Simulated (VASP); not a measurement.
# GaAs (I4/mmm) in VASP: further runs

Runs on GaAs. Level: HF. Tasks: single point.

Program: VASP 6.6.1. These are calculated values, not measurements. Logs are shortened: lines on timing, memory, paths and dates and some standing lists are left out, and cuts for length are marked.

### Step 1. The cell of the first run

The structure is tetragonal, space group I4/mmm (No. 139). The conventional cell has a = 3.728 Å, b = 3.728 Å, c = 5.795 Å, α = 90.00°, β = 90.00°, γ = 90.00°. Ga (site symmetry 4/mmm) has 6 As at 2.64 to 2.90 Å within 3.5 Å. As (site symmetry 4/mmm) has 6 Ga at 2.64 to 2.90 Å within 3.5 Å.

### Step 2. Single point, HF

Contents of POSCAR:

```
GaAs
1.0
   -1.8640219869      1.8640219869      2.8974212250
    1.8640219869     -1.8640219869      2.8974212250
    1.8640219869      1.8640219869     -2.8974212250
Ga As
1 1
Direct
    0.0000000000      0.0000000000      0.0000000000
    0.5000000000      0.5000000000      0.0000000000
```

Contents of INCAR.step1:

```
PREC     = Accurate       # precision mode
ENCUT    = 400            # plane-wave cutoff, eV
EDIFF    = 1E-5           # SCF threshold, eV
ISMEAR   = -1             # smearing method
SIGMA    = 0.05           # smearing width, eV
LREAL    = False          # projectors in reciprocal space
LASPH    = True           # aspherical terms in the spheres
NELM     = 120            # most SCF steps
ALGO     = Normal         # electronic algorithm
ISIF     = 2              # what is computed and relaxed
LWAVE    = True           # write WAVECAR
LCHARG   = False          # write CHGCAR
GGA      = PE             # functional
NBANDS   = 16             # bands
GGA_COMPAT= False
```

Contents of INCAR.step2:

```
PREC     = Accurate       # precision mode
ENCUT    = 400            # plane-wave cutoff, eV
EDIFF    = 1E-6           # SCF threshold, eV
ISMEAR   = -1             # smearing method
SIGMA    = 0.05           # smearing width, eV
LREAL    = False          # projectors in reciprocal space
LASPH    = True           # aspherical terms in the spheres
NELM     = 120            # most SCF steps
ALGO     = Normal         # electronic algorithm
ISIF     = 2              # what is computed and relaxed
LWAVE    = False          # write WAVECAR
LCHARG   = False          # write CHGCAR
GGA      = PE             # functional
LHFCALC  = True           # exact exchange
AEXX     = 1.0            # exact-exchange fraction
ALDAC    = 0.0          
AGGAC    = 0.0          
PRECFOCK = Normal       
ISTART   = 1            
NBANDS   = 16             # bands
GGA_COMPAT= False
```

Contents of KPOINTS:

```
regular mesh
0
Gamma
  5 5 5
```

Potentials or basis: VASP PAW PBE potentials, release 64 (Ga_d, As).

Started as:

```bash
cat potpaw_PBE.64/Ga_d/POTCAR potpaw_PBE.64/As/POTCAR > POTCAR
cp INCAR.step1 INCAR
mpirun -np 1 vasp_std > vasp.out
cp INCAR.step2 INCAR
mpirun -np 1 vasp_std > vasp.out
```

OUTCAR:

```text
PREC = Accurate
   ENCUT = 400
   EDIFF = 1E-6
   ISMEAR = -1
   LREAL = False
   LASPH = True
   NELM = 120
   ISIF = 2
   GGA = PE
   LHFCALC = True
   AEXX = 1.0
   PRECFOCK = Normal
   ISTART = 1

 ion  position               nearest neighbor table
   1  0.000  0.000  0.000-   2 2.64   2 2.64   2 2.64   2 2.64   2 2.90   2 2.90
   2  0.500  0.500  0.000-   1 2.64   1 2.64   1 2.64   1 2.64   1 2.90   1 2.90

  LATTYP: Found a body centered tetragonal cell.
 ALAT       =     3.7280439738
 C/A-ratio  =     1.5543921935

  Lattice vectors:

 A1 = (  -1.8640219869,   1.8640219869,   2.8974212250)
 A2 = (   1.8640219869,  -1.8640219869,   2.8974212250)
 A3 = (   1.8640219869,   1.8640219869,  -2.8974212250)

Analysis of symmetry for initial positions (statically):
=====================================================================
 Subroutine PRICEL returns:
 Original cell was already a primitive cell.

 Routine SETGRP: Setting up the symmetry group for a
 body centered tetragonal supercell.

 Subroutine GETGRP returns: Found 16 space group operations
 (whereof 16 operations were pure point group operations)
 out of a pool of 16 trial point group operations.

The static configuration has the point symmetry D_4h.

Analysis of symmetry for dynamics (positions and initial velocities):
=====================================================================
 Subroutine PRICEL returns:
 Original cell was already a primitive cell.

 Routine SETGRP: Setting up the symmetry group for a
 body centered tetragonal supercell.

 Subroutine GETGRP returns: Found 16 space group operations
 (whereof 16 operations were pure point group operations)
 out of a pool of 16 trial point group operations.

The dynamic configuration has the point symmetry D_4h.

 Subroutine INISYM returns: Found 16 space group operations
 (whereof 16 operations are pure point group operations),
 and found     1 'primitive' translations

----------------------------------------------------------------------------------------

                                     Primitive cell

  volume of cell :      40.2693

  direct lattice vectors                    reciprocal lattice vectors
[... 82 lines left out ...]
   EDIFFG = 0.1E-04   stopping-criterion for IOM
   NSW    =      0    number of steps for IOM
   IBRION =     -1    ionic relax: 0-MD 1-quasi-New 2-CG
   NFREE  =      0    steps in history (QN), initial steepest desc. (CG)
   ISIF   =      2    stress and relaxation
   ISYM   =      3    0-nonsym 1-usesym 2-fastsym
   POTIM  = 0.5000    time-step for ionic-motion
   TEBEG  =    0.0;   TEEND  =   0.0 temperature during run
   PSTRESS=    0.0 pullay stress
   NELECT =      18.0000    total number of electrons
   NUPDOWN=      -1.0000    fix difference up-down
   EMIN   =  10.00;   EMAX   =-10.00  energy-range for DOS
   EFERMI =   0.00;   METHOD = LEGACY
   ISMEAR =    -1;   SIGMA  =   0.05  broadening in eV -4-tet -1-fermi 0-gaus
   EFERMI_NEDOS =   21; number of points for ismear=-14 and -15
   IALGO  =     38    algorithm
   IMIX   =      1    mixing-type and parameters
     AMIX     =   0.40;   BMIX     =  1.00
     AMIX_MAG =   1.60;   BMIX_MAG =  1.00
  volume/ion in A,a.u.               =      20.13       135.88
  Fermi-wavevector in a.u.,A,eV,Ry     =   1.251722  2.365411 21.317705  1.566807
  Thomas-Fermi vector in A             =   2.385656
   LORBIT       =      0    0 simple, 1 ext, 2 COOP (PROOUT), +10 PAW based schemes
   GGA     = PE    functional components
   LHFCALC =     T    Hartree Fock is set to
   PRECFOCK=normal    Normal, Fast or Accurate (Low or Medium for compatibility)
   ENCUT4O =  -1.0   cutoff for four orbital integrals eV
   NKREDX  =     1    reduce k-point grid by
   NKREDY  =     1    reduce k-point grid by
   NKREDZ  =     1    reduce k-point grid by
   AEXX    =    1.0000 exact exchange contribution
   HFSCREEN=    0.0000 screening length (either q_TF or 0.3 A-1)
   HFSCREENC=   0.0000 screening length for correlation (either q_TF or 0.3 A-1)
   ENCUTFOCK=  -1.0 apply spherical cutoff to Coloumb kernel
   IVDW    =     0    specifies the selected vdW correction
   LEPSILON=     F    determine dielectric tensor
   LRPA    =     F    only Hartree local field effects (RPA)
 non-spin polarized calculation
  energy-cutoff  :      400.00
  volume of cell :       40.27
 maximum number of plane-waves:       737
 NGX is ok and might be reduce to    28

 number of electron      18.0000003 magnetization

 Free energy of the ion-electron system (eV)
  ---------------------------------------------------
  ext. energy  EPLUGINS =         0.00000000
  ---------------------------------------------------
  free energy    TOTEN  =       -14.16415606 eV

  energy without entropy =      -14.16173692  energy(sigma->0) =      -14.16294649

 E-fermi :   4.2888     XC(G=0):   0.0000

 val. band max:        4.1914856813   @ k =   0.2000   0.0000  -0.0000
 cond. band min:       6.8261108561   @ k =   0.4000  -0.0000   0.0000
 fundamental gap:      2.6346251749
 Fermi energy:         4.2888444438

 k-point     1 :       0.0000    0.0000    0.0000
  band No.  band energies     occupation
      1     -22.7292      2.00000
      2     -22.6780      2.00000
      3     -22.6488      2.00000
      4     -22.6488      2.00000
      5     -22.6248      2.00000
      6     -14.9404      2.00000
[... 319 lines left out ...]
      3     -22.6327      2.00000
      4     -22.6302      2.00000
      5     -22.6302      2.00000
      6     -12.1523      2.00000
[... 8 lines left out ...]
     15      24.1411      0.00000
     16      26.2629      0.00000

------------------------ aborting loop because EDIFF is reached ----------------------------------------

  FORCE on cell =-STRESS in cart. coord.  units (eV):
  Direction    XX          YY          ZZ          XY          YZ          ZX
  --------------------------------------------------------------------------------------
  -------------------------------------------------------------------------------------
  Total       -0.4300510     -0.4300510     -0.3857607      0.0000000      0.0000000      0.0000000
  in kB      -17.1102692    -17.1102692    -15.3481096      0.0000000      0.0000000      0.0000000
  external PRESSURE =     -16.5228827 kB  Pullay stress =       0.0000000 kB

 VOLUME and BASIS-vectors are now :
 -----------------------------------------------------------------------------
  energy-cutoff  :      400.00
  volume of cell :       40.27
      direct lattice vectors                 reciprocal lattice vectors
    -1.864021987  1.864021987  2.897421225     0.000000000  0.268237179  0.172567246
     1.864021987 -1.864021987  2.897421225     0.268237179  0.000000000  0.172567246
     1.864021987  1.864021987 -2.897421225     0.268237179  0.268237179  0.000000000

 POSITION                                       TOTAL-FORCE (eV/Angst)
 -----------------------------------------------------------------------------------
      0.00000      0.00000      0.00000         0.000000     -0.000000     -0.000000
      0.00000      0.00000      2.89742        -0.000000      0.000000      0.000000
 -----------------------------------------------------------------------------------
    total drift:                               -0.000000      0.000000     -0.000000

  FREE ENERGIE OF THE ION-ELECTRON SYSTEM (eV)
  ---------------------------------------------------
  free  energy   TOTEN  =       -14.1641560559 eV

  energy  without entropy=      -14.1617369187  energy(sigma->0) =      -14.16294649
```

OUTCAR.step1:

```text
PREC = Accurate
   ENCUT = 400
   EDIFF = 1E-5
   ISMEAR = -1
   LREAL = False
[... 556 lines left out ...]
      0.00000      0.00000      0.00000         0.000000     -0.000000      0.000000
      0.00000      0.00000      2.89742        -0.000000      0.000000     -0.000000
 -----------------------------------------------------------------------------------
    total drift:                                0.000000     -0.000000     -0.000000

  FREE ENERGIE OF THE ION-ELECTRON SYSTEM (eV)
  ---------------------------------------------------
  free  energy   TOTEN  =        -7.4845744110 eV

  energy  without entropy=       -7.4693330072  energy(sigma->0) =       -7.47695371
```

OSZICAR.step1:

```text
N       E                     dE             d eps       ncg     rms          rms(c)
DAV:   1     0.727205856058E+02    0.72721E+02   -0.78622E+03   576   0.139E+03
DAV:   2    -0.261785809244E+01   -0.75338E+02   -0.72687E+02   680   0.268E+02
DAV:   3    -0.753462025792E+01   -0.49168E+01   -0.48608E+01   688   0.564E+01
DAV:   4    -0.759625483353E+01   -0.61635E-01   -0.61621E-01   680   0.703E+00
DAV:   5    -0.759704481950E+01   -0.78999E-03   -0.78995E-03   704   0.738E-01    0.229E+00
DAV:   6    -0.748823206541E+01    0.10881E+00   -0.18725E-01   800   0.746E+00    0.131E+00
DAV:   7    -0.748408865455E+01    0.41434E-02   -0.32795E-02   776   0.128E+00    0.512E-01
DAV:   8    -0.748465205909E+01   -0.56340E-03   -0.60356E-03   776   0.110E+00    0.106E-01
DAV:   9    -0.748457745662E+01    0.74602E-04   -0.12300E-03   768   0.575E-01    0.510E-02
DAV:  10    -0.748456655092E+01    0.10906E-04   -0.10580E-04   696   0.947E-02    0.144E-02
DAV:  11    -0.748457441102E+01   -0.78601E-05   -0.17764E-05   680   0.419E-02
   1 F= -.74845744E+01 E0= -.74769537E+01  d E =-.152414E-01
```

Run time: 32 min. Hardware: 1 thread of Intel Xeon Platinum 8259CL at 2.50GHz (Skylake/Cascade Lake), shared host; peak memory 0.17 GiB.

What came out:

* Free energy: -14.1642 eV
* Pressure: -1.7 GPa
* Band gap on the k mesh: zero (bands 9 and 10 overlap by 5.87 eV)

Caveat: the k points lie up to 0.40 Å⁻¹ apart, too coarse for converged energies and pressures of a metal; the PAW data sets were made with another functional, which shifts forces and pressure a little.

### Step 3. Single point, HF

This run uses another cell than the first one, of 21.41 Å³/atom.

Contents of POSCAR:

```
GaAs
1.0
   -1.8807739600      1.8807739600      3.0258508800
    1.8807739600     -1.8807739600      3.0258508800
    1.8807739600      1.8807739600     -3.0258508800
Ga As
1 1
Direct
    0.0000000000      0.0000000000      0.0000000000
    0.5000000000      0.5000000000      0.0000000000
```

Contents of INCAR.step1:

```
SYSTEM = GaAs
PREC = Accurate ; ENCUT = 400
EDIFF = 1E-5 ; ISMEAR = -1
SIGMA = 0.05 ; LREAL = .False.
LASPH = .True. ; NELM = 120
ALGO = Normal ; ISIF = 2
LWAVE = .True. ; NBANDS = 16
GGA = PE ; GGA_COMPAT = .False.
```

Contents of INCAR.step2:

```
SYSTEM = GaAs
PREC = Accurate ; ENCUT = 400
EDIFF = 1E-6 ; ISMEAR = -1
SIGMA = 0.05 ; LREAL = .False.
LASPH = .True. ; NELM = 120
ALGO = Normal ; ISIF = 2
LWAVE = .False. ; LCHARG = .True.
GGA = PE ; LHFCALC = .True.
AEXX = 1.0 ; ALDAC = 0.0
AGGAC = 0.0 ; PRECFOCK = Normal
LELF = .True. ; LVHAR = .True.
NBANDS = 16 ; ISTART = 1
GGA_COMPAT = .False.
```

Contents of KPOINTS:

```
regular mesh
0
Gamma
  5 5 5
  0 0 0
```

Potentials or basis: VASP PAW PBE potentials, release 64 (Ga_d, As).

Started as:

```bash
cat potpaw_PBE.64/Ga_d/POTCAR potpaw_PBE.64/As/POTCAR > POTCAR
cp INCAR.step1 INCAR
mpirun -np 1 vasp_std > vasp.out
cp INCAR.step2 INCAR
mpirun -np 1 vasp_std > vasp.out
```

Run time: 34 min. Hardware: 1 thread of Intel Xeon Platinum 8259CL at 2.50GHz (Skylake/Cascade Lake), shared host; peak memory 0.17 GiB.

It converged, with:

```yaml
Free_energy: -14.1131 eV
Pressure: -5.1 GPa
Band_gap_on_the_k_mesh: zero (bands 9 and 10 overlap by 5.76 eV)
```

Stress tensor (GPa, compression positive):
```
-5.05  0.00  0.00
 0.00 -5.05  0.00
 0.00  0.00 -5.23
```

Levels at points of the mesh, in eV from the Fermi level:
| k point | band 7 | band 8 | band 9 | band 10 | band 11 | band 12 |
| --- | --- | --- | --- | --- | --- | --- |
| (0.00, 0.00, 0.00) | -1.22 | -1.22 | 2.59 | 4.17 | 11.14 | 11.97 |

Caveat: the k points lie up to 0.39 Å⁻¹ apart, too coarse for converged energies and pressures of a metal; the PAW data sets were made with another functional, which shifts forces and pressure a little.

The gap in the log of VASP goes by the Fermi energy; the results here count the filled bands.